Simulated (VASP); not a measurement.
# Sc3Ge3Ru2 in VASP: further runs, part 2 of 2

VASP 6.6.1. Earlier steps stand in the parts before.

**3. Single point, PBE**

File INCAR:

```
PREC     = Accurate       # precision mode
ENCUT    = 520            # plane-wave cutoff, eV
EDIFF    = 1E-6           # SCF threshold, eV
ISMEAR   = 0              # smearing method
SIGMA    = 0.1            # smearing width, eV
LREAL    = Auto         
LASPH    = True           # aspherical terms in the spheres
NELM     = 60             # most SCF steps
ALGO     = Normal         # electronic algorithm
ISIF     = 2              # what is computed and relaxed
LWAVE    = False          # write WAVECAR
LCHARG   = False          # write CHGCAR
GGA      = PE             # functional
NBANDS   = 117            # bands
```

File KPOINTS:

```
Automatic mesh
0
Gamma
  2 3 3
```

File POSCAR:

```
Sc3Ge3Ru2
1.0
    7.2452340000     -1.2370800000     -1.2093180000
    0.8407140000      6.3833290000      0.6956650000
    0.7166570000     -1.4691620000      6.1215870000
Sc Ge Ru
6 6 4
Direct
    0.6995288327      0.7478850284      0.7874373705
    0.2966200869      0.7912889479      0.0405094274
    0.3950619807     -0.0010318073      0.6825328720
    0.0466382362      0.5273884078      0.8105889538
    0.6795161348      0.3292783206      0.9731261992
    0.2529647295      0.5241086537      0.3697178124
    0.9247614717      0.3459408427      0.3797540992
    0.6029598396      0.7361327374      0.3901291293
    0.6389059323      0.9893626793      0.1195829539
    0.3666970402      0.1550295243      0.2779679056
    0.6331460704      0.2968869601      0.5177895981
    0.0967572058      0.0608554454      0.5280397431
    0.3917595880      0.4621924320      0.7623988393
    0.1892871381      0.2053870625      0.9936854205
    0.9481704829      0.7319846601      0.4554148333
    0.9471848146      0.9257798307      0.1162192124
```

Potentials or basis: VASP PAW PBE potentials, release 64 (Sc_sv, Ge_d, Ru_pv).

The run is started by

```bash
cat potpaw_PBE.64/Sc_sv/POTCAR potpaw_PBE.64/Ge_d/POTCAR potpaw_PBE.64/Ru_pv/POTCAR > POTCAR
mpirun -np 1 vasp_std > vasp.out
```

OUTCAR:

```text
PREC = Accurate
   ENCUT = 520
   EDIFF = 1E-6
   ISMEAR = 0
   LREAL = Auto
   LASPH = True
   NELM = 60
   ISIF = 2
   GGA = PE

 ion  position               nearest neighbor table
   1  0.700  0.748  0.787-   9 2.54   8 2.60  15 2.81  13 2.86  16 2.87   3 2.97   4 3.03   5 3.07
                             2 3.43
   2  0.297  0.791  0.041-  10 2.68  13 2.74   4 2.75   9 2.81  16 2.82   3 2.84   6 2.86  14 2.89
                             1 3.43
   3  0.395  0.999  0.683-  12 2.49  14 2.78  11 2.84   2 2.84  10 2.87   8 2.89   1 2.97  13 2.99
                             5 3.32
   4  0.047  0.527  0.811-  13 2.64   2 2.75  14 2.75  15 2.84   7 2.97   1 3.03  16 3.18   5 3.18
                             6 3.20
   5  0.680  0.329  0.973-   9 2.49  13 2.74  11 2.89   1 3.07   7 3.13   4 3.18   3 3.32
   6  0.253  0.524  0.370-  10 2.59   7 2.65  15 2.73  13 2.76   2 2.86   8 2.87  14 2.99   4 3.20

   7  0.925  0.346  0.380-  11 2.37  15 2.49  12 2.56   6 2.65   4 2.97  16 3.05   5 3.13
   8  0.603  0.736  0.390-   9 2.51  15 2.60   1 2.60   6 2.87   3 2.89
   9  0.639  0.989  0.120-  16 2.35   5 2.49   8 2.51  10 2.51   1 2.54   2 2.81
  10  0.367  0.155  0.278-  14 2.29   9 2.51  11 2.56   6 2.59  12 2.66   2 2.68   3 2.87
  11  0.633  0.297  0.518-   7 2.37  10 2.56  13 2.58   3 2.84   5 2.89
  12  0.097  0.061  0.528-  15 2.34   3 2.49   7 2.56  10 2.66  16 2.86  14 3.06
  13  0.392  0.462  0.762-  11 2.58   4 2.64  14 2.74   2 2.74   5 2.74   6 2.76   1 2.86   3 2.99

  14  0.189  0.205  0.994-  10 2.29  16 2.67  13 2.74   4 2.75   3 2.78   2 2.89   6 2.99  12 3.06

  15  0.948  0.732  0.455-  12 2.34   7 2.49   8 2.60  16 2.61   6 2.73   1 2.81   4 2.84
  16  0.947  0.926  0.116-   9 2.35  15 2.61  14 2.67   2 2.82  12 2.86   1 2.87   7 3.05   4 3.18

  LATTYP: Found a triclinic cell.
 ALAT       =     6.3360762019
 B/A-ratio  =     1.5065405539
 C/A-ratio  =     1.7465024324
 COS(alpha) =     0.0043727291
 COS(beta)  =     0.5025421916
 COS(gamma) =     0.7384576384

  Lattice vectors:

 A1 = (   0.7166570000,  -1.4691620000,   6.1215870000)
 A2 = (  -0.1240570000,  -7.8524910000,   5.4259220000)
 A3 = (   8.8026050000,   3.6770870000,   5.6079340000)

Analysis of symmetry for initial positions (statically):
[... 166 lines left out ...]
   IVDW    =     0    specifies the selected vdW correction
   LEPSILON=     F    determine dielectric tensor
   LRPA    =     F    only Hartree local field effects (RPA)
 non-spin polarized calculation
 Gauss-broadening in eV      SIGMA  =   0.10
  energy-cutoff  :      520.00
  volume of cell :      303.30
 maximum number of plane-waves:      8182
 NGX is ok and might be reduce to    56

 number of electron     205.9999972 magnetization

 Free energy of the ion-electron system (eV)
  ---------------------------------------------------
  ext. energy  EPLUGINS =         0.00000000
  ---------------------------------------------------
  free energy    TOTEN  =       -99.66349205 eV

  energy without entropy =      -99.59970717  energy(sigma->0) =      -99.63159961

 E-fermi :   6.4872     XC(G=0): -11.2091

 val. band max:        6.4652652606   @ k =   0.5000   0.3333   0.3333
 cond. band min:       6.4939508187   @ k =   0.0000  -0.0000   0.3333
 fundamental gap:      0.0286855580
 Fermi energy:         6.4872407056

 k-point     1 :       0.0000    0.0000    0.0000
  band No.  band energies     occupation
      1     -43.2929      2.00000
      2     -42.8791      2.00000
      3     -42.8450      2.00000
      4     -42.7412      2.00000
      5     -42.6856      2.00000
      6     -42.5904      2.00000
[... 1169 lines left out ...]
    114       7.9150      0.00000
    115       8.1106      0.00000
 [bands above 115 left out]

------------------------ aborting loop because EDIFF is reached ----------------------------------------

  FORCE on cell =-STRESS in cart. coord.  units (eV):
  Direction    XX          YY          ZZ          XY          YZ          ZX
  --------------------------------------------------------------------------------------
  -------------------------------------------------------------------------------------
  Total       11.8685719     12.8653781      4.5282786      1.2939840     -2.8678433      1.6262054
  in kB       62.6963128     67.9619903     23.9208539      6.8355341    -15.1495226      8.5905096
  external PRESSURE =      51.5263857 kB  Pullay stress =       0.0000000 kB

 VOLUME and BASIS-vectors are now :
 -----------------------------------------------------------------------------
  energy-cutoff  :      520.00
  volume of cell :      303.30
      direct lattice vectors                 reciprocal lattice vectors
     7.245234000 -1.237080000 -1.209318000     0.132207859 -0.015324788 -0.019155537
     0.840714000  6.383329000  0.695665000     0.030826549  0.149091840  0.032172703
     0.716657000 -1.469162000  6.121587000     0.022614461 -0.019970396  0.155916013

 POSITION                                       TOTAL-FORCE (eV/Angst)
 -----------------------------------------------------------------------------------
      6.26133      2.75175      4.49469         0.845794     -0.413448     -0.626651
      2.84336      4.62460      0.43975         1.124953     -0.139742      0.553440
      4.19131      4.88527      4.39538         0.471630     -0.109067     -0.251165
      1.36220      2.11791      5.27258        -0.687414     -0.155259     -0.557123
      5.89748     -0.16840      5.36439        -0.030299      1.121867      0.712365
      2.53837      2.48945      2.32195         0.826978     -0.128018      0.769466
[... 8 lines left out ...]
      7.81148      2.83046      2.15044        -0.637437     -0.485561     -0.888263
      7.72418      4.56707      0.21003         0.634558     -0.327180     -0.297696
 -----------------------------------------------------------------------------------
    total drift:                               -0.001765     -0.006777      0.002614

  FREE ENERGIE OF THE ION-ELECTRON SYSTEM (eV)
  ---------------------------------------------------
  free  energy   TOTEN  =       -99.6634920464 eV

  energy  without entropy=      -99.5997071654  energy(sigma->0) =      -99.63159961
```

stdout:

```text
POSCAR found type information on POSCAR ScGeRu
 POSCAR found :  3 types and      16 ions
 scaLAPACK will be used
 LDA part: xc-table for (Slater+PW92), standard interpolation
 POSCAR, INCAR and KPOINTS ok, starting setup
 FFT: planning ... GRIDC
 FFT: planning ... GRID_SOFT
 FFT: planning ... GRID
 WAVECAR not read
 entering main loop
```

It took 18 min on 1 thread of Oxide Virtual Turin-like, shared host; peak memory 0.44 GiB.

What came out:

* Free energy: -99.6635 eV
* Pressure: 5.2 GPa
* Largest force: 1.856 eV/Å
* Band gap on the k mesh: zero (bands 103 and 104 overlap by 0.09 eV)

Forces on the atoms (eV/Å):
```
Sc   0.846 -0.413 -0.627
Sc   1.125 -0.140  0.553
Sc   0.472 -0.109 -0.251
Sc  -0.687 -0.155 -0.557
Sc  -0.030  1.122  0.712
Sc   0.827 -0.128  0.769
Ge  -0.003 -0.265 -1.086
Ge  -0.413 -0.352 -0.807
Ge  -0.740 -0.396  0.221
Ge   1.013 -0.839  0.786
Ge  -0.503  0.464  1.215
Ge  -1.040  1.189  0.974
Ru   0.262  0.374  0.273
Ru  -1.124  0.462 -0.991
Ru  -0.637 -0.486 -0.888
Ru   0.635 -0.327 -0.298
```

Caveat: the k points lie up to 0.42 Å⁻¹ apart.

The gap in the log of VASP goes by the Fermi energy; the results here count the filled bands.